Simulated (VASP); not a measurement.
# Te2Mo in VASP: a series of runs

The runs below take Te2Mo through single point, with r2SCAN.

Everything below comes from runs of VASP 6.6.1. Logs are shortened: lines on timing, memory, paths and dates and some standing lists are left out, and cuts for length are marked.

### 1 The cell of the first run

The cell holds a slab with vacuum, 3 atoms: a = 3.597 Å, b = 3.597 Å, c = 31.534 Å, α = 90.00°, β = 90.00°, γ = 120.00°.

### 2 Single point, r2SCAN (strain +1.0%)

POSCAR

```
Te2Mo
1.0
    3.5969747710      0.0000000000      0.0000000000
   -1.7984873855      3.1150715285      0.0000000000
    0.0000000000      0.0000000000     31.5341825584
Mo Te
1 2
Direct
    0.3333333333      0.6666666667      0.2854045759
    0.6666666667      0.3333333333      0.3417414116
    0.6666666667      0.3333333333      0.2290677403
```

INCAR.step1

```
ALGO = Normal
DIPOL = 0.5 0.5 0.285
EDIFF = 1E-4
ENCUT = 520
GGA = PE
IDIPOL = 3
ISMEAR = 0
LASPH = T
LCHARG = F
LDIPOL = T
LREAL = F
LWAVE = T
NBANDS = 20
NELM = 60
PREC = Accurate
SIGMA = 0.01
```

INCAR.step2

```
ALGO = Normal
DIPOL = 0.5 0.5 0.285
EDIFF = 1E-6
ENCUT = 520
IDIPOL = 3
ISIF = 2
ISMEAR = 0
ISTART = 1
LASPH = T
LCHARG = T
LDIPOL = T
LELF = T
LMIXTAU = T
LREAL = F
LVACPOTAV = T
LVHAR = T
LWAVE = F
METAGGA = R2SCAN
NBANDS = 20
NELM = 60
PREC = Accurate
SIGMA = 0.01
```

KPOINTS

```
k-points
0
Gamma
  12 12 1
```

Potentials or basis: VASP PAW PBE potentials, release 64 (Mo_sv, Te).

Run with:

```sh
$ cat potpaw_PBE.64/Mo_sv/POTCAR potpaw_PBE.64/Te/POTCAR > POTCAR
$ cp INCAR.step1 INCAR
$ mpirun -np 1 vasp_std > vasp.out
$ cp INCAR.step2 INCAR
$ mpirun -np 1 vasp_std > vasp.out
```

OUTCAR:

```text
EDIFF = 1E-6
   ENCUT = 520
   ISIF = 2
   ISMEAR = 0
   ISTART = 1
   LASPH = T
   LREAL = F
   METAGGA = R2SCAN
   NELM = 60
   PREC = Accurate

 ion  position               nearest neighbor table
   1  0.333  0.667  0.285-   3 2.73   3 2.73   3 2.73   2 2.73   2 2.73   2 2.73
   2  0.667  0.333  0.342-   1 2.73   1 2.73   1 2.73   3 3.55
   3  0.667  0.333  0.229-   1 2.73   1 2.73   1 2.73   2 3.55

  LATTYP: Found a hexagonal cell.
 ALAT       =     3.5969747710
 C/A-ratio  =     8.7668623124

  Lattice vectors:

 A1 = (   3.5969747710,   0.0000000000,   0.0000000000)
 A2 = (  -1.7984873855,   3.1150715285,   0.0000000000)
 A3 = (   0.0000000000,   0.0000000000,  31.5341825584)

Analysis of symmetry for initial positions (statically):
=====================================================================
 Subroutine PRICEL returns:
 Original cell was already a primitive cell.

 Routine SETGRP: Setting up the symmetry group for a
 hexagonal supercell.

 Subroutine GETGRP returns: Found 12 space group operations
 (whereof  6 operations were pure point group operations)
 out of a pool of 24 trial point group operations.

The static configuration has the point symmetry C_3v.
 The point group associated with its full space group is D_3h.

Analysis of symmetry for dynamics (positions and initial velocities):
=====================================================================
 Subroutine PRICEL returns:
 Original cell was already a primitive cell.

 Routine SETGRP: Setting up the symmetry group for a
 hexagonal supercell.

 Subroutine GETGRP returns: Found 12 space group operations
 (whereof  6 operations were pure point group operations)
 out of a pool of 24 trial point group operations.

The dynamic configuration has the point symmetry C_3v.
 The point group associated with its full space group is D_3h.

 Subroutine INISYM returns: Found 12 space group operations
 (whereof  6 operations are pure point group operations),
 and found     1 'primitive' translations

----------------------------------------------------------------------------------------

                                     Primitive cell

  volume of cell :     353.3353

  direct lattice vectors                    reciprocal lattice vectors
[... 86 lines left out ...]
   NSW    =      0    number of steps for IOM
   IBRION =     -1    ionic relax: 0-MD 1-quasi-New 2-CG
   NFREE  =      0    steps in history (QN), initial steepest desc. (CG)
   ISIF   =      2    stress and relaxation
   ISYM   =      2    0-nonsym 1-usesym 2-fastsym
   POTIM  = 0.5000    time-step for ionic-motion
   TEBEG  =    0.0;   TEEND  =   0.0 temperature during run
   PSTRESS=    0.0 pullay stress
   NELECT =      26.0000    total number of electrons
   NUPDOWN=      -1.0000    fix difference up-down
   EMIN   =  10.00;   EMAX   =-10.00  energy-range for DOS
   EFERMI =   0.00;   METHOD = LEGACY
   ISMEAR =     0;   SIGMA  =   0.01  broadening in eV -4-tet -1-fermi 0-gaus
   EFERMI_NEDOS =   21; number of points for ismear=-14 and -15
   IALGO  =     38    algorithm
   IMIX   =      4    mixing-type and parameters
     AMIX     =   0.40;   BMIX     =  1.00
     AMIX_MAG =   1.60;   BMIX_MAG =  1.00
  volume/ion in A,a.u.               =     117.78       794.81
  Fermi-wavevector in a.u.,A,eV,Ry     =   0.686020  1.296390  6.403226  0.470624
  Thomas-Fermi vector in A             =   1.766129
   LORBIT       =      0    0 simple, 1 ext, 2 COOP (PROOUT), +10 PAW based schemes
   METAGGA = R2SCAN    functional components
   LHFCALC =     F    Hartree Fock is set to
   AEXX    =    0.0000 exact exchange contribution
   IVDW    =     0    specifies the selected vdW correction
   LEPSILON=     F    determine dielectric tensor
   LRPA    =     F    only Hartree local field effects (RPA)
 non-spin polarized calculation
 Gauss-broadening in eV      SIGMA  =   0.01
  energy-cutoff  :      520.00
  volume of cell :      353.34
 maximum number of plane-waves:      9565
 NGX is ok and might be reduce to    28
   NGX = 13   NGY = 13   NGZ =117

 dipolmoment           0.000000      0.000000      0.000003 electrons x Angstroem

 number of electron      26.0000000 magnetization

 dipolmoment           0.000000      0.000000     -0.000001 electrons x Angstroem

 Free energy of the ion-electron system (eV)
  ---------------------------------------------------
  ext. energy  EPLUGINS =         0.00000000
  ---------------------------------------------------
  free energy    TOTEN  =       -77.76382619 eV

  energy without entropy =      -77.76382619  energy(sigma->0) =      -77.76382619

 E-fermi :  -2.2163     XC(G=0):  -2.6313

 val. band max:       -2.3601458772   @ k =   0.3333   0.3333   0.0000
 cond. band min:      -1.3185540937   @ k =   0.3333   0.3333   0.0000
 fundamental gap:      1.0415917835
 Fermi energy:        -2.2163193840

 k-point     1 :       0.0000    0.0000    0.0000
  band No.  band energies     occupation
      1     -65.0088      2.00000
      2     -38.4072      2.00000
      3     -38.3483      2.00000
      4     -38.3483      2.00000
      5     -15.3525      2.00000
      6     -14.2656      2.00000
[... 426 lines left out ...]
     19       3.2768      0.00000
     20       5.5776      0.00000

------------------------ aborting loop because EDIFF is reached ----------------------------------------

 vacuum level on the upper side and lower side of the slab       (xc-potential included)        -0.032        -0.032

  FORCE on cell =-STRESS in cart. coord.  units (eV):
  Direction    XX          YY          ZZ          XY          YZ          ZX
  --------------------------------------------------------------------------------------
  -------------------------------------------------------------------------------------
  Total       -0.6898526     -0.6898526      0.0847305      0.0000000      0.0000000      0.0000000
  in kB       -3.1280947     -3.1280947      0.3842052      0.0000000      0.0000000      0.0000000
  external PRESSURE =      -1.9573280 kB  Pullay stress =       0.0000000 kB

 VOLUME and BASIS-vectors are now :
 -----------------------------------------------------------------------------
  energy-cutoff  :      520.00
  volume of cell :      353.34
      direct lattice vectors                 reciprocal lattice vectors
     3.596974771  0.000000000  0.000000000     0.278011402  0.160509958  0.000000000
    -1.798487386  3.115071529  0.000000000     0.000000000  0.321019916  0.000000000
     0.000000000  0.000000000 31.534182558     0.000000000  0.000000000  0.031711620

 POSITION                                       TOTAL-FORCE (eV/Angst)
 -----------------------------------------------------------------------------------
     -0.00000      2.07671      9.00000        -0.000000     -0.000000      0.000000
      1.79849      1.03836     10.77654        -0.000000      0.000000      0.026834
      1.79849      1.03836      7.22346         0.000000      0.000000     -0.026834
 -----------------------------------------------------------------------------------
    total drift:                               -0.000000      0.000000     -0.000017

  FREE ENERGIE OF THE ION-ELECTRON SYSTEM (eV)
  ---------------------------------------------------
  free  energy   TOTEN  =       -77.7638261923 eV

  energy  without entropy=      -77.7638261923  energy(sigma->0) =      -77.76382619

 vacuum level on the upper side and lower side of the slab         2.753         2.753
```

OSZICAR.step1:

```text
N       E                     dE             d eps       ncg     rms          rms(c)
DAV:   1     0.126827349540E+03    0.12683E+03   -0.11782E+04  1064   0.928E+02
DAV:   2    -0.749019192997E+01   -0.13432E+03   -0.13041E+03  1088   0.182E+02
DAV:   3    -0.184615387258E+02   -0.10971E+02   -0.10872E+02  1092   0.447E+01
DAV:   4    -0.186847703917E+02   -0.22323E+00   -0.22282E+00  1064   0.663E+00
DAV:   5    -0.186873781499E+02   -0.26078E-02   -0.26076E-02  1024   0.820E-01    0.144E+01
DAV:   6    -0.183305644347E+02    0.35681E+00   -0.54407E+00   804   0.124E+01    0.636E+00
DAV:   7    -0.182977858746E+02    0.32779E-01   -0.53624E+00   820   0.107E+01    0.468E+00
DAV:   8    -0.180141901377E+02    0.28360E+00   -0.12843E+00   840   0.568E+00    0.125E+00
DAV:   9    -0.180160132330E+02   -0.18231E-02   -0.10762E-01   972   0.171E+00    0.787E-01
DAV:  10    -0.180106027080E+02    0.54105E-02   -0.24183E-02   880   0.859E-01    0.214E-01
DAV:  11    -0.180103205688E+02    0.28214E-03   -0.85268E-04  1000   0.172E-01    0.853E-02
DAV:  12    -0.180102819707E+02    0.38598E-04   -0.31546E-04   752   0.879E-02
   1 F= -.18010282E+02 E0= -.18010282E+02  d E =-.118496-104
```

Run time: 11 min. Hardware: 1 thread of Intel Xeon Platinum 8488C (Sapphire Rapids), shared host; peak memory 0.56 GiB.

Results:

| Item | Value |
| --- | --- |
| Free energy | -77.7638 eV |
| Largest force | 0.027 eV/Å |
| Band gap on the k mesh | 1.04 eV |
| Ionisation potential of the upper face | 5.11 eV |

Forces in eV/Å, atoms in the order of the input:
```
Mo   0.000  0.000  0.000
Te   0.000  0.000  0.027
Te   0.000  0.000 -0.027
```

Caveat: the cell differs from its parent crystal (strain +1.0%); the PAW data sets were made with another functional, which shifts forces and pressure a little; spin-orbit coupling is left out, which moves the levels of the heavy elements.

### 3 Single point, r2SCAN (strain +2.0%)

POSCAR

```
Te2Mo
1.0
    3.6325883826      0.0000000000      0.0000000000
   -1.8162941913      3.1459138208      0.0000000000
    0.0000000000      0.0000000000     31.5341825584
Mo Te
1 2
Direct
    0.3333333333      0.6666666667      0.2854045759
    0.6666666667      0.3333333333      0.3413558521
    0.6666666667      0.3333333333      0.2294532997
```

INCAR.step1

```
SYSTEM = Te2Mo
PREC = Accurate
ENCUT = 520
ISMEAR = 0
SIGMA = 0.01
LREAL = .False.
LASPH = .True.
NELM = 80
LDIPOL = .True.
IDIPOL = 3
DIPOL = 0.5 0.5 0.285
NBANDS = 20
GGA = PE
ALGO = Normal
EDIFF = 1E-4
LWAVE = .True.
LCHARG = .False.
```

INCAR.step2

```
SYSTEM = Te2Mo
PREC = Accurate
ENCUT = 520
EDIFF = 1E-7
ISMEAR = 0
SIGMA = 0.01
LREAL = .False.
LASPH = .True.
NELM = 80
ALGO = Normal
ISIF = 2
LWAVE = .False.
LCHARG = .True.
LDIPOL = .True.
IDIPOL = 3
DIPOL = 0.5 0.5 0.285
METAGGA = R2SCAN
LMIXTAU = .True.
LELF = .True.
LVHAR = .True.
LVACPOTAV = .True.
NBANDS = 20
ISTART = 1
```

KPOINTS

```
regular mesh
0
Gamma
  12 12 1
  0 0 0
```

Potentials or basis: VASP PAW PBE potentials, release 64 (Mo_sv, Te).

Run with:

```sh
$ cat potpaw_PBE.64/Mo_sv/POTCAR potpaw_PBE.64/Te/POTCAR > POTCAR
$ cp INCAR.step1 INCAR
$ mpirun -np 1 vasp_std > vasp.out
$ cp INCAR.step2 INCAR
$ mpirun -np 1 vasp_std > vasp.out
```

Run time: 13 min. Hardware: 1 thread of Intel Xeon Platinum 8488C (Sapphire Rapids), shared host; peak memory 0.56 GiB.

It converged, with:

* Free energy: -77.7427 eV
* Largest force: 0.029 eV/Å
* Band gap on the k mesh: 0.97 eV
* Ionisation potential of the upper face: 5.16 eV

Forces in eV/Å, atoms in the order of the input:
```
Mo   0.000  0.000  0.000
Te   0.000  0.000  0.029
Te   0.000  0.000 -0.029
```

Levels at points of the mesh, in eV from the valence-band top:
```csv
k point,band 11,band 12,band 13,band 14,band 15,band 16
"(0.00, 0.00, 0.00)",-1.09,-1.09,-0.19,3.00,3.00,3.33
"(0.50, 0.00, 0.00)",-1.50,-0.65,-0.62,1.35,1.73,3.53
```

Caveat: the cell differs from its parent crystal (strain +2.0%); the PAW data sets were made with another functional, which shifts forces and pressure a little; spin-orbit coupling is left out, which moves the levels of the heavy elements.

### 4 Single point, r2SCAN (strain +3.0%)

POSCAR

```
Te2Mo
1.0
    3.6682019942      0.0000000000      0.0000000000
   -1.8341009971      3.1767561132      0.0000000000
    0.0000000000      0.0000000000     31.5341825584
Mo Te
1 2
Direct
    0.3333333333      0.6666666667      0.2854045759
    0.6666666667      0.3333333333      0.3409950233
    0.6666666667      0.3333333333      0.2298141285
```

INCAR.step1

```
PREC = Accurate
ENCUT = 520
ISMEAR = 0
SIGMA = 0.01
LREAL = F
LASPH = T
NELM = 80
LDIPOL = T
IDIPOL = 3
DIPOL = 0.5 0.5 0.285
NBANDS = 20
GGA = PE
ALGO = Normal
EDIFF = 1E-4
LWAVE = T
LCHARG = F
```

INCAR.step2

```
PREC = Accurate
ENCUT = 520
EDIFF = 1E-6
ISMEAR = 0
SIGMA = 0.01
LREAL = F
LASPH = T
NELM = 80
ALGO = Normal
ISIF = 2
LWAVE = F
LCHARG = F
LDIPOL = T
IDIPOL = 3
DIPOL = 0.5 0.5 0.285
METAGGA = R2SCAN
LMIXTAU = T
NBANDS = 20
ISTART = 1
```

KPOINTS

```
regular mesh
0
Gamma
  12 12 1
```

Run with:

```sh
$ cat potpaw_PBE.64/Mo_sv/POTCAR potpaw_PBE.64/Te/POTCAR > POTCAR
$ cp INCAR.step1 INCAR
$ mpirun -np 1 vasp_std > vasp.out
$ cp INCAR.step2 INCAR
$ mpirun -np 1 vasp_std > vasp.out
```

It took 11 min on 1 thread of Intel Xeon Platinum 8488C (Sapphire Rapids), shared host; peak memory 0.54 GiB.

It converged, with:

- Free energy: -77.7082 eV
- Largest force: 0.026 eV/Å
- Band gap on the k mesh: 0.90 eV

Forces in eV/Å, atoms in the order of the input:
```
Mo   0.000  0.000  0.000
Te   0.000  0.000  0.026
Te   0.000  0.000 -0.026
```

Levels at points of the mesh, in eV from the valence-band top:
```csv
k point,band 10,band 11,band 12,band 13,band 14,band 15,band 16,band 17
"(0.00, 0.00, 0.00)",-1.32,-1.11,-1.11,-0.08,2.93,2.93,3.26,3.26
"(0.50, 0.00, 0.00)",-2.47,-1.40,-0.69,-0.60,1.30,1.67,3.51,3.78
```

Caveat: the cell differs from its parent crystal (strain +3.0%); the PAW data sets were made with another functional, which shifts forces and pressure a little; spin-orbit coupling is left out, which moves the levels of the heavy elements.

### 5 Single point, r2SCAN (strain +4.0%)

POSCAR

```
Te2Mo
1.0
    3.7038156058      0.0000000000      0.0000000000
   -1.8519078029      3.2075984055      0.0000000000
    0.0000000000      0.0000000000     31.5341825584
Mo Te
1 2
Direct
    0.3333333333      0.6666666667      0.2854045759
    0.6666666667      0.3333333333      0.3406346220
    0.6666666667      0.3333333333      0.2301745298
```

INCAR.step1

```
PREC     = Accurate       # precision mode
ENCUT    = 520            # plane-wave cutoff, eV
ISMEAR   = 0              # smearing method
SIGMA    = 0.01           # smearing width, eV
LREAL    = False          # projectors in reciprocal space
LASPH    = True           # aspherical terms in the spheres
NELM     = 60             # most SCF steps
LDIPOL   = True         
IDIPOL   = 3            
DIPOL    = 0.5 0.5 0.285
NBANDS   = 20             # bands
GGA      = PE             # functional
ALGO     = Normal         # electronic algorithm
EDIFF    = 1E-4           # SCF threshold, eV
LWAVE    = True           # write WAVECAR
LCHARG   = False          # write CHGCAR
```

INCAR.step2

```
PREC     = Accurate       # precision mode
ENCUT    = 520            # plane-wave cutoff, eV
EDIFF    = 1E-7           # SCF threshold, eV
ISMEAR   = 0              # smearing method
SIGMA    = 0.01           # smearing width, eV
LREAL    = False          # projectors in reciprocal space
LASPH    = True           # aspherical terms in the spheres
NELM     = 60             # most SCF steps
ALGO     = Normal         # electronic algorithm
ISIF     = 2              # what is computed and relaxed
LWAVE    = False          # write WAVECAR
LCHARG   = True           # write CHGCAR
LDIPOL   = True         
IDIPOL   = 3            
DIPOL    = 0.5 0.5 0.285
METAGGA  = R2SCAN         # meta-GGA
LMIXTAU  = True         
LELF     = True           # ELF
LVHAR    = True         
LVACPOTAV= True         
NBANDS   = 20             # bands
ISTART   = 1
```

KPOINTS is that of step 4.

Run with:

```sh
$ cat potpaw_PBE.64/Mo_sv/POTCAR potpaw_PBE.64/Te/POTCAR > POTCAR
$ cp INCAR.step1 INCAR
$ mpirun -np 1 vasp_std > vasp.out
$ cp INCAR.step2 INCAR
$ mpirun -np 1 vasp_std > vasp.out
```

Run time: 17 min. Hardware: 1 thread of Intel Xeon Platinum 8488C (Sapphire Rapids), shared host; peak memory 0.57 GiB.

The run converged. Its results:

| Quantity | Value |
| --- | --- |
| Free energy | -77.6610 eV |
| Largest force | 0.028 eV/Å |
| Band gap on the k mesh | 0.82 eV (least direct gap 0.84 eV) |
| Ionisation potential of the upper face | 5.25 eV |

Forces in eV/Å, atoms in the order of the input:
```
Mo   0.000  0.000  0.000
Te   0.000  0.000  0.028
Te   0.000  0.000 -0.028
```

Levels at points of the mesh, in eV from the valence-band top:
| k point | band 10 | band 11 | band 12 | band 13 | band 14 | band 15 | band 16 | band 17 |
| --- | --- | --- | --- | --- | --- | --- | --- | --- |
| (0.00, 0.00, 0.00) | -1.20 | -1.15 | -1.15 | 0.00 | 2.85 | 2.85 | 3.18 | 3.18 |
| (0.50, 0.00, 0.00) | -2.47 | -1.31 | -0.77 | -0.56 | 1.24 | 1.59 | 3.47 | 3.74 |

Caveat: the cell differs from its parent crystal (strain +4.0%); the PAW data sets were made with another functional, which shifts forces and pressure a little; spin-orbit coupling is left out, which moves the levels of the heavy elements.

### 6 Single point, r2SCAN, non-collinear spin, zero start, spin-orbit coupling (strain -4.0%)

POSCAR

```
Te2Mo
1.0
    3.4189067130      0.0000000000      0.0000000000
   -1.7094533565      2.9608600667      0.0000000000
    0.0000000000      0.0000000000     31.5341825584
Mo Te
1 2
Direct
    0.3333333333      0.6666666667      0.2854045759
    0.6666666667      0.3333333333      0.3438544772
    0.6666666667      0.3333333333      0.2269546747
```

INCAR.step1

```
PREC = Accurate ; ENCUT = 520
ISMEAR = -1 ; SIGMA = 0.02
LREAL = False ; LASPH = True
NELM = 150 ; MAGMOM = 0 0 0 0 0 0 0 0 0
LSORBIT = True ; GGA_COMPAT = False
LMAXMIX = 4 ; LDIPOL = True
IDIPOL = 3 ; DIPOL = 0.5 0.5 0.285
NBANDS = 39 ; GGA = PE
ALGO = Normal ; EDIFF = 1E-4
LWAVE = True ; LCHARG = False
KPAR = 4
```

INCAR.step2

```
PREC = Accurate ; ENCUT = 520
EDIFF = 1E-6 ; ISMEAR = -1
SIGMA = 0.02 ; LREAL = False
LASPH = True ; NELM = 150
ALGO = Normal ; ISIF = 2
LWAVE = False ; LCHARG = False
MAGMOM = 0 0 0 0 0 0 0 0 0 ; LORBIT = 11
LSORBIT = True ; GGA_COMPAT = False
LORBMOM = True ; LMAXMIX = 4
LDIPOL = True ; IDIPOL = 3
DIPOL = 0.5 0.5 0.285 ; METAGGA = R2SCAN
LMIXTAU = True ; NBANDS = 39
ISTART = 1 ; KPAR = 4
```

KPOINTS

```
Automatic mesh
0
Gamma
  12 12 1
```

Potentials or basis: VASP PAW PBE potentials, release 64 (Mo_sv, Te).

Run with:

```sh
$ cat potpaw_PBE.64/Mo_sv/POTCAR potpaw_PBE.64/Te/POTCAR > POTCAR
$ cp INCAR.step1 INCAR
$ mpirun -np 4 vasp_ncl > vasp.out
$ cp INCAR.step2 INCAR
$ mpirun -np 4 vasp_ncl > vasp.out
```

Wall time 58 min (4 MPI ranks of Oxide Virtual Turin-like, shared host); peak memory 2 GiB.

It converged, with:

| Property | Result |
| --- | --- |
| Free energy | -77.9241 eV |
| Largest force | 0.045 eV/Å |
| Net moment | 0.00 μB per cell |
| Valence electrons inside the program's atomic spheres | Mo 12.41; Te 3.50 |

Forces on the atoms (eV/Å):
```
Mo   0.000  0.000  0.000
Te   0.000  0.000  0.045
Te   0.000  0.000 -0.045
```

Moments on the atoms (μB; x, y, z):
```
Mo  0.00 0.00 0.00
Te  0.00 0.00 0.00
Te  0.00 0.00 0.00
```

Caveat: the cell differs from its parent crystal (strain -4.0%); the PAW data sets were made with another functional, which shifts forces and pressure a little.

### 7 Overview

| spin | cell | smearing | gap on the mesh (eV) | largest force (eV/Å) |
| --- | --- | --- | --- | --- |
| off | a = 3.597, b = 3.597, c = 31.534 Å, angles 90.0, 90.0, 120.0°, 3 atoms, atomic positions A | gaussian 0.01 eV | 1.04 | 0.03 |
| off | a = 3.633, b = 3.633, c = 31.534 Å, angles 90.0, 90.0, 120.0°, 3 atoms, atomic positions B | gaussian 0.01 eV | 0.97 | 0.03 |
| off | a = 3.668, b = 3.668, c = 31.534 Å, angles 90.0, 90.0, 120.0°, 3 atoms, atomic positions B | gaussian 0.01 eV | 0.90 | 0.03 |
| off | a = 3.704, b = 3.704, c = 31.534 Å, angles 90.0, 90.0, 120.0°, 3 atoms, atomic positions C | gaussian 0.01 eV | 0.82 | 0.03 |
| non-collinear, zero start, SOC | a = 3.419, b = 3.419, c = 31.534 Å, angles 90.0, 90.0, 120.0°, 3 atoms, atomic positions D | fermi-dirac 0.02 eV | - | 0.05 |

Alike in all rows: task single point; level r2SCAN; potentials or basis VASP PAW PBE potentials, release 64 (Mo_sv, Te); k mesh 12 × 12 × 1; cutoff (eV) 520.

Caveats: the PAW data sets were made with another functional, which shifts forces and pressure a little; spin-orbit coupling is left out, which moves the levels of the heavy elements (at least some runs).

Total energies depend on the potentials used, so only differences within one code and one set of settings carry meaning.
